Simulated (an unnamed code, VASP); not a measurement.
# HfO3: VASP beside the unnamed code

INCAR

```
SYSTEM = HfO3
  PREC = Accurate
  ENCUT = 600
  EDIFF = 1E-6
  ISMEAR = 0
  SIGMA = 0.1
  LREAL = .False.
  LASPH = .True.
  NELM = 80
  ALGO = Normal
  ISIF = 3
  LWAVE = .False.
  LCHARG = .False.
  GGA = PE
  IBRION = 2
  NSW = 90
  EDIFFG = -0.04
```

File KPOINTS:

```
Automatic mesh
0
Gamma
  6 6 6
  0 0 0
```

POSCAR

```
HfO3
1.0
    3.5436765700      0.0000000000      0.0000000000
    0.0000000000      3.5436765700      0.0000000000
    0.0000000000      0.0000000000      3.5072524200
Hf O
1 3
Direct
    0.0000000000      0.0000000000      0.0000000000
    0.0000000000      0.5000000000      0.5000000000
    0.5000000000      0.0000000000      0.5000000000
    0.5000000000      0.5000000000      0.0000000000
```

Input for the unnamed code:

```yaml
crystal:
  lattice:
    - [3.54367657, 0.0, 0.0]
    - [0.0, 3.54367657, 0.0]
    - [0.0, 0.0, 3.50725242]
  atoms:
    - { symbol: Hf, position: [0.0, 0.0, 0.0] }
    - { symbol: O, position: [0.0, 0.5, 0.5] }
    - { symbol: O, position: [0.5, 0.0, 0.5] }
    - { symbol: O, position: [0.5, 0.5, 0.0] }
basis:
  ecutwfc: 420
kpoints:
  mp_grid: { grid: [6, 6, 6] }
hamiltonian:
  xc: pbe
scf:
  occupations: { method: gaussian, width: 0.1 }
  lower_state_search: "off"
output:
  forces: true
  stress: true
  eigenvalues: true
relax:
  adjacent_minimum: "off"
  f_tol: 0.04
  max_steps: 70
  cell: { stress_tol: 0.4 }
```

Change from the starting cell: species swapped into the Cu3Pd type (P4/mmm, No. 123).

Alike in both runs: task relaxation of cell and atoms; functional PBE; k mesh 6 × 6 × 6; occupations gaussian, width 0.1 eV; no spin polarisation.

```csv
,VASP,unnamed code
version,VASP 6.6.1,unnamed code
potentials or method,"VASP PAW PBE potentials, release 64 (Hf_pv, O), cutoff 600 eV","scalar-relativistic, plane waves, PAW"
valence electrons in the cell,28,44
```

VASP gave:

| Quantity | Value |
| --- | --- |
| gap on the k mesh at the Fermi level, each at its own relaxed structure (eV) | none |
| relaxed volume (Å³/atom) | 9.03 |
| relaxed cell length with the largest relative difference (Å) | 3.296 |

Q: What did the unnamed code give for the same quantities?

A: gap on the k mesh at the Fermi level, each at its own relaxed structure (eV): none; relaxed volume (Å³/atom): 9.18; relaxed cell length with the largest relative difference (Å): 3.323.

A gap of «none» marks a metal or a gap that the smearing closes. VASP's potentials hold 28 valence electrons a cell and the unnamed code's 44, so a difference there can come from the potentials and not from the codes.

Neither program's run includes spin-orbit coupling. Noted on VASP's run: the volume moved by over 15 %.

Time and hardware:

|  | VASP | unnamed code |
| --- | --- | --- |
| wall time | not given | 32 s |
| run on | 1 core | 1 thread |
| processor | AMD EPYC 9R45 (Zen 5) | AMD EPYC (Zen 3) |
| launch command | `mpirun -np 1 vasp_std > vasp.out` | `dft run input.yaml --threads 1 --pin off --max-ram 2560MiB --backend cpu --events-out ev --progress --plain --runs-dir out` |

Each time is that of a single run on a host shared with other jobs, which can slow it. The unnamed code's time covers its whole relaxation, of 7 steps. The unnamed code was a development build.
